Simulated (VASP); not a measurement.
BP:

```xyz
8
Lattice="0.0000 5.3171 2.7074 3.5683 0.0000 2.7074 3.5683 5.3171 0.0000" Properties=species:S:1:pos:R:3 pbc="T T T"
B     4.9812   10.1405    3.7509
B     5.7236    5.8108    3.7509
B     3.1971    3.1522    2.3972
B     3.9395    7.4820    2.3972
P     4.5360    8.3798    3.8836
P     6.1688    7.5715    3.8836
P     2.7519    4.9129    2.5299
P     4.3846    5.7213    2.5299
```

```yaml
Program: VASP 6.6.1
Task: relaxation of cell and atoms
Functional: PBE
Potentials_or_basis: VASP PAW PBE potentials, release 64 (B, P)
Cutoff: 600 eV
k_mesh: 4 × 4 × 4
Occupations: gaussian, width 0.1 eV
Spin: no spin polarisation
```

At the start: pressure 40.2 GPa; volume 12.84 Å³/atom.

Problem. Where does the relaxation end?

Solution. Over 37 steps the energy falls by 932.2 meV/atom and the volume is 13.98 Å³/atom (+8.9 %); space group Fdd2 (No. 43, to 0.05 Å).

Step by step:
```
step  energy change (eV)  largest force (eV/Å)  pressure (GPa)  volume (Å³)
   1              0.0000                9.5227           40.21       102.73
   2             -1.1950                3.6815           -5.92       157.83
   3             -2.0194                3.5461           -4.36       148.15
   4             -2.5786                3.3505           -2.88       141.13
   5             -3.7953                2.4683            6.08       120.99
   6             -3.7595                1.8848           12.91       114.14
   7             -3.8322                2.2368            8.10       118.61
   8             -3.8647                1.5028           -6.26       135.00
   9             -4.3312                0.5427           -0.53       126.09
  10             -4.3316                0.5401           -0.36       125.90
  11             -4.4154                0.5109           -0.99       126.00
  12             -4.4211                0.6478           -1.13       126.03
  13             -4.4910                0.6393           -1.02       125.21
  14             -4.6164                0.9253           -0.29       122.65
  15             -4.6836                0.9985           -0.14       122.09
  16             -4.9175                1.2431            0.20       120.38
  17             -5.5409                1.7737            0.77       116.84
  18             -6.3862                3.4177            6.97       109.28
  19             -6.3968                3.0646            4.86       110.77
  20             -6.4106                3.2767            6.05       109.87
  21             -6.4549                3.2288            6.24       109.66
  22             -6.4988                3.0853            7.14       108.99
  23             -6.5020                3.1162            6.91       109.13
  24             -6.5721                2.9243            6.47       109.30
  25             -6.7611                2.3796            5.20       109.80
  26             -7.0505                1.4203            2.96       110.81
  27             -7.3207                0.4478           -0.49       112.80
  28             -7.3326                0.5717           -1.13       113.26
  29             -7.3329                0.6123           -1.23       113.35
  30             -7.3610                0.5367           -1.14       113.22
  31             -7.4182                0.3815           -0.75       112.83
  32             -7.4121                0.5593            0.41       112.02
  33             -7.4351                0.3955           -0.27       112.46
  34             -7.4459                0.2773           -0.28       112.32
  35             -7.4567                0.0910           -0.25       111.99
  36             -7.4567                0.0920           -0.26       111.98
  37             -7.4578                0.0398           -0.11       111.83
```

Final structure:
```
B P
1.0
     0.00000    5.42947    3.20748
     3.21086    0.00000    3.20748
     3.21086    5.42947    0.00000
B P
4 4
Direct
  0.02987 0.34748 0.90540
  0.34748 0.02987 0.71725
  0.34459 0.53275 0.22013
  0.53275 0.34460 0.90252
  0.92076 0.52175 0.65598
  0.52175 0.92076 0.90150
  0.59402 0.34850 0.32924
  0.34850 0.59402 0.72825
```

Run time: the PBE cell relaxation behind this (8 atoms in its input) took 10 min of wall time on one MPI rank of Intel Xeon 6975P-C (Granite Rapids). Command: `mpirun -np 1 vasp_std > vasp.out`. The host was shared with other jobs, which can slow a run.
